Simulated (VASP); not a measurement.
# Al3Sb2P (P4mm) in VASP: further runs

Runs on Al3Sb2P. Level: PBE. Tasks: single point, relaxation of cell and atoms.

All numbers are computed with VASP 6.6.1; they aren't measurements. Logs are shortened: lines on timing, memory, paths and dates and some standing lists are left out, and cuts for length are marked.

### 1 The cell of the first run

It takes space group P4mm (No. 99, tetragonal). The conventional cell has a = 4.078 Å, b = 4.078 Å, c = 8.599 Å, α = 90.00°, β = 90.00°, γ = 90.00°. Within 3.3 Å of Al (site symmetry 2mm) lie 2 P at 2.48 Å and 6 Al at 2.66 to 2.88 Å. Al (site symmetry 4mm) has 4 Al at 2.66 Å and 5 Sb at 2.67 to 3.19 Å within 3.5 Å. Within 4.2 Å of Sb (site symmetry 4mm) lie 8 Sb at 3.17 to 4.08 Å and 8 Al at 3.19 to 3.69 Å and 1 P at 4.12 Å. Within 3.5 Å of Sb (site symmetry 4mm) lie 1 Al at 2.67 Å and 4 Sb at 3.17 Å. Within 3.3 Å of P (site symmetry 4mm) lie 4 Al at 2.48 Å.

The cell was generated, and may not be a known phase.

### 2 Single point, PBE

File INCAR:

```
SYSTEM = Al3Sb2P
PREC = Accurate ; ENCUT = 520
EDIFF = 1E-7 ; ISMEAR = 0
SIGMA = 0.1 ; LREAL = .False.
LASPH = .True. ; NELM = 60
ALGO = Normal ; ISIF = 2
LWAVE = .False. ; LCHARG = .True.
GGA = PE ; LELF = .True.
LVHAR = .True. ; NBANDS = 21
```

File KPOINTS:

```
Automatic mesh
0
Gamma
  10 10 6
  0 0 0
```

File POSCAR:

```
Al3Sb2P
1.0
    4.0782979001      0.0000000000      0.0000000000
    0.0000000000      4.0782979001      0.0000000000
    0.0000000000      0.0000000000      8.5986277610
Al Sb P
3 2 1
Direct
    0.5000000000      0.0000000000      1.0160244852
    0.0000000000      0.5000000000      1.0160244852
    0.0000000000      0.0000000000      0.2155559978
    0.5000000000      0.5000000000      0.3732975594
    0.0000000000      0.0000000000      0.5263245304
    0.5000000000      0.5000000000      0.8527729721
```

Potentials or basis: VASP PAW PBE potentials, release 64 (Al, Sb, P).

Command:

```console
$ cat potpaw_PBE.64/Al/POTCAR potpaw_PBE.64/Sb/POTCAR potpaw_PBE.64/P/POTCAR > POTCAR
$ mpirun -np 1 vasp_std > vasp.out
```

OUTCAR:

```text
SYSTEM = Al3Sb2P
   PREC = Accurate
   ENCUT = 520
   EDIFF = 1E-7
   ISMEAR = 0
   LREAL = .False.
   LASPH = .True.
   NELM = 60
   ISIF = 2
   GGA = PE

 ion  position               nearest neighbor table
   1  0.500  0.000  0.016-   6 2.48   6 2.48   3 2.66   3 2.66   2 2.88   2 2.88   2 2.88   2 2.88

   2  0.000  0.500  0.016-   6 2.48   6 2.48   3 2.66   3 2.66   1 2.88   1 2.88   1 2.88   1 2.88

   3  0.000  0.000  0.216-   1 2.66   2 2.66   2 2.66   1 2.66   5 2.67   4 3.19   4 3.19   4 3.19
                             4 3.19
   4  0.500  0.500  0.373-   5 3.17   5 3.17   5 3.17   5 3.17   3 3.19   3 3.19   3 3.19   3 3.19

   5  0.000  0.000  0.526-   3 2.67   4 3.17   4 3.17   4 3.17   4 3.17
   6  0.500  0.500  0.853-   1 2.48   2 2.48   1 2.48   2 2.48

  LATTYP: Found a simple tetragonal cell.
 ALAT       =     4.0782979001
 C/A-ratio  =     2.1083863836

  Lattice vectors:

 A1 = (   4.0782979001,   0.0000000000,   0.0000000000)
 A2 = (   0.0000000000,   4.0782979001,   0.0000000000)
 A3 = (   0.0000000000,   0.0000000000,   8.5986277610)

Analysis of symmetry for initial positions (statically):
=====================================================================
 Subroutine PRICEL returns:
 Original cell was already a primitive cell.

 Routine SETGRP: Setting up the symmetry group for a
 simple tetragonal supercell.

 Subroutine GETGRP returns: Found  8 space group operations
 (whereof  8 operations were pure point group operations)
 out of a pool of 16 trial point group operations.

The static configuration has the point symmetry C_4v.

Analysis of symmetry for dynamics (positions and initial velocities):
=====================================================================
 Subroutine PRICEL returns:
 Original cell was already a primitive cell.

 Routine SETGRP: Setting up the symmetry group for a
 simple tetragonal supercell.

 Subroutine GETGRP returns: Found  8 space group operations
 (whereof  8 operations were pure point group operations)
 out of a pool of 16 trial point group operations.

The dynamic configuration has the point symmetry C_4v.

 Subroutine INISYM returns: Found  8 space group operations
 (whereof  8 operations are pure point group operations),
 and found     1 'primitive' translations

----------------------------------------------------------------------------------------

                                     Primitive cell

[... 94 lines left out ...]
   LSORBIT =      F    spin-orbit coupling
   LASPH  =      T    aspherical Exc in radial PAW
   ENCUT  =  520.0 eV  38.22 Ry    6.18 a.u.   7.58  7.58 15.99*2*pi/ulx,y,z
   NELM   =     60;   NELMIN=  2; NELMDL= -5     # of ELM steps
   EDIFF  = 0.1E-06   stopping-criterion for ELM
   LREAL  =      F    real-space projection
   EDIFFG = 0.1E-05   stopping-criterion for IOM
   NSW    =      0    number of steps for IOM
   IBRION =     -1    ionic relax: 0-MD 1-quasi-New 2-CG
   NFREE  =      0    steps in history (QN), initial steepest desc. (CG)
   ISIF   =      2    stress and relaxation
   ISYM   =      2    0-nonsym 1-usesym 2-fastsym
   POTIM  = 0.5000    time-step for ionic-motion
   TEBEG  =    0.0;   TEEND  =   0.0 temperature during run
   PSTRESS=    0.0 pullay stress
   NELECT =      24.0000    total number of electrons
   NUPDOWN=      -1.0000    fix difference up-down
   EMIN   =  10.00;   EMAX   =-10.00  energy-range for DOS
   EFERMI =   0.00;   METHOD = LEGACY
   ISMEAR =     0;   SIGMA  =   0.10  broadening in eV -4-tet -1-fermi 0-gaus
   EFERMI_NEDOS =   21; number of points for ismear=-14 and -15
   IALGO  =     38    algorithm
   IMIX   =      4    mixing-type and parameters
     AMIX     =   0.40;   BMIX     =  1.00
     AMIX_MAG =   1.60;   BMIX_MAG =  1.00
  volume/ion in A,a.u.               =      23.84       160.85
  Fermi-wavevector in a.u.,A,eV,Ry     =   0.902990  1.706404 11.094065  0.815391
  Thomas-Fermi vector in A             =   2.026261
   LORBIT       =      0    0 simple, 1 ext, 2 COOP (PROOUT), +10 PAW based schemes
   GGA     = PE    functional components
   LHFCALC =     F    Hartree Fock is set to
   AEXX    =    0.0000 exact exchange contribution
   IVDW    =     0    specifies the selected vdW correction
   LEPSILON=     F    determine dielectric tensor
   LRPA    =     F    only Hartree local field effects (RPA)
 non-spin polarized calculation
 Gauss-broadening in eV      SIGMA  =   0.10
  energy-cutoff  :      520.00
  volume of cell :      143.02
 maximum number of plane-waves:      3880
   NGX = 15   NGY = 15   NGZ = 31

 number of electron      23.9999997 magnetization

 Free energy of the ion-electron system (eV)
  ---------------------------------------------------
  ext. energy  EPLUGINS =         0.00000000
  ---------------------------------------------------
  free energy    TOTEN  =       -24.41378990 eV

  energy without entropy =      -24.39813716  energy(sigma->0) =      -24.40596353

 E-fermi :   6.0994     XC(G=0):  -9.3343

 val. band max:        6.0962990219   @ k =   0.2000   0.1000   0.3333
 cond. band min:       6.0998771229   @ k =   0.5000   0.1000   0.0000
 fundamental gap:      0.0035781010
 Fermi energy:         6.0993920047

 k-point     1 :       0.0000    0.0000    0.0000
  band No.  band energies     occupation
      1      -5.9587      2.00000
      2      -5.2687      2.00000
      3      -2.1264      2.00000
      4       0.0793      2.00000
      5       2.9274      2.00000
      6       2.9274      2.00000
[... 565 lines left out ...]
     20      10.8217      0.00000
     21      11.1596      0.00000

 [... further k-points ...]
[... 5 lines left out ...]
  --------------------------------------------------------------------------------------
  -------------------------------------------------------------------------------------
  Total       -0.0341055     -0.0341055      0.0345237      0.0000000      0.0000000      0.0000000
  in kB       -0.3820740     -0.3820740      0.3867592      0.0000000      0.0000000      0.0000000
  external PRESSURE =      -0.1257963 kB  Pullay stress =       0.0000000 kB

 VOLUME and BASIS-vectors are now :
 -----------------------------------------------------------------------------
  energy-cutoff  :      520.00
  volume of cell :      143.02
      direct lattice vectors                 reciprocal lattice vectors
     4.078297900  0.000000000  0.000000000     0.245200332  0.000000000  0.000000000
     0.000000000  4.078297900  0.000000000     0.000000000  0.245200332  0.000000000
     0.000000000  0.000000000  8.598627761     0.000000000  0.000000000  0.116297627

 POSITION                                       TOTAL-FORCE (eV/Angst)
 -----------------------------------------------------------------------------------
      2.03915      0.00000      0.13779         0.000000     -0.000000     -0.006881
      0.00000      2.03915      0.13779        -0.000000      0.000000     -0.006881
      0.00000      0.00000      1.85349        -0.000000      0.000000     -0.025096
      2.03915      2.03915      3.20985        -0.000000     -0.000000     -0.007247
      0.00000      0.00000      4.52567        -0.000000      0.000000      0.029865
      2.03915      2.03915      7.33268        -0.000000      0.000000      0.016241
 -----------------------------------------------------------------------------------
    total drift:                                0.000000      0.000000      0.000014

  FREE ENERGIE OF THE ION-ELECTRON SYSTEM (eV)
  ---------------------------------------------------
  free  energy   TOTEN  =       -24.4137898968 eV

  energy  without entropy=      -24.3981371577  energy(sigma->0) =      -24.40596353
```

OSZICAR:

```text
N       E                     dE             d eps       ncg     rms          rms(c)
DAV:   1     0.694163306692E+02    0.69416E+02   -0.84229E+03  3528   0.908E+02
DAV:   2    -0.193262827515E+02   -0.88743E+02   -0.85749E+02  4315   0.139E+02
DAV:   3    -0.253008360074E+02   -0.59746E+01   -0.58996E+01  4508   0.368E+01
DAV:   4    -0.254044883468E+02   -0.10365E+00   -0.10342E+00  4300   0.535E+00
DAV:   5    -0.254067000344E+02   -0.22117E-02   -0.22116E-02  4647   0.859E-01    0.600E+00
DAV:   6    -0.244515584486E+02    0.95514E+00   -0.54761E+00  4075   0.735E+00    0.351E+00
DAV:   7    -0.244243550469E+02    0.27203E-01   -0.58379E-01  3963   0.302E+00    0.203E+00
DAV:   8    -0.244138228751E+02    0.10532E-01   -0.45191E-02  4576   0.983E-01    0.706E-01
DAV:   9    -0.244135489375E+02    0.27394E-03   -0.10247E-02  4230   0.482E-01    0.188E-01
DAV:  10    -0.244136438049E+02   -0.94867E-04   -0.78760E-04  4155   0.136E-01    0.124E-01
DAV:  11    -0.244137791577E+02   -0.13535E-03   -0.32432E-04  3991   0.878E-02    0.299E-02
DAV:  12    -0.244137849895E+02   -0.58318E-05   -0.17835E-05  4335   0.212E-02    0.189E-02
DAV:  13    -0.244137892876E+02   -0.42981E-05   -0.10850E-05  4005   0.151E-02    0.640E-03
DAV:  14    -0.244137898002E+02   -0.51261E-06   -0.12269E-06  4409   0.518E-03    0.167E-03
DAV:  15    -0.244137899055E+02   -0.10530E-06   -0.19921E-07  3883   0.215E-03    0.798E-04
DAV:  16    -0.244137898968E+02    0.86868E-08   -0.53554E-08  2953   0.115E-03
   1 F= -.24413790E+02 E0= -.24405964E+02  d E =-.156527E-01
```

Run time: 6.9 min. Hardware: 1 thread of Intel Xeon 8259CL, shared host; peak memory 0.39 GiB.

What came out:

| Item | Value |
| --- | --- |
| Free energy | -24.4138 eV |
| Pressure | 0.0 GPa |
| Largest force | 0.030 eV/Å |
| Band gap on the k mesh | zero (bands 12 and 13 overlap by 1.95 eV) |

Forces in eV/Å, atoms in the order of the input:
```
Al   0.000  0.000 -0.007
Al   0.000  0.000 -0.007
Al   0.000  0.000 -0.025
Sb   0.000  0.000 -0.007
Sb   0.000  0.000  0.030
P    0.000  0.000  0.016
```

Caveat: spin-orbit coupling is left out, which moves the levels of the heavy elements.

(Part 1 of 3 ends here.)
